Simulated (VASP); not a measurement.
Here is a VASP 6.6.1 calculation.

The input INCAR:

```
  ALGO = Normal
  EDIFF = 1E-6
  ENCUT = 520
  GGA = PE
  ISIF = 2
  ISMEAR = 0
  LASPH = True
  LCHARG = True
  LELF = True
  LREAL = False
  LVHAR = True
  LWAVE = False
  NBANDS = 16
  NELM = 80
  PREC = Accurate
  SIGMA = 0.1
```

Contents of KPOINTS:

```
k-points
0
Gamma
  6 6 6
```

Contents of POSCAR:

```
LiRe2
1.0
    4.5673031426      0.0000000000      0.0000000000
   -2.2836515713      3.9554005483      0.0000000000
    0.0000000000      0.0000000000      2.4491208363
Li Re
1 2
Direct
    0.0000000000      0.0000000000      0.0000000000
    0.3333333333      0.6666666667      0.5000000000
    0.6666666667      0.3333333333      0.5000000000
```

Potentials or basis: VASP PAW PBE potentials, release 64 (Li_sv, Re).

Launch:

```console
$ cat potpaw_PBE.64/Li_sv/POTCAR potpaw_PBE.64/Re/POTCAR > POTCAR
$ mpirun -np 1 vasp_std > vasp.out
```

(1) Estimate the band gap on the k mesh.

Answers

(1) zero (an odd number of electrons rules out a gap without spin polarisation).

Caveat: spin-orbit coupling is left out, which moves the levels of the heavy elements.

Cost: the PBE single point behind this (3 atoms in its input) took 20 s (wall time) on one MPI rank of Intel Xeon Platinum 8259CL (Skylake/Cascade Lake). The host was shared with other jobs, which can slow a run.
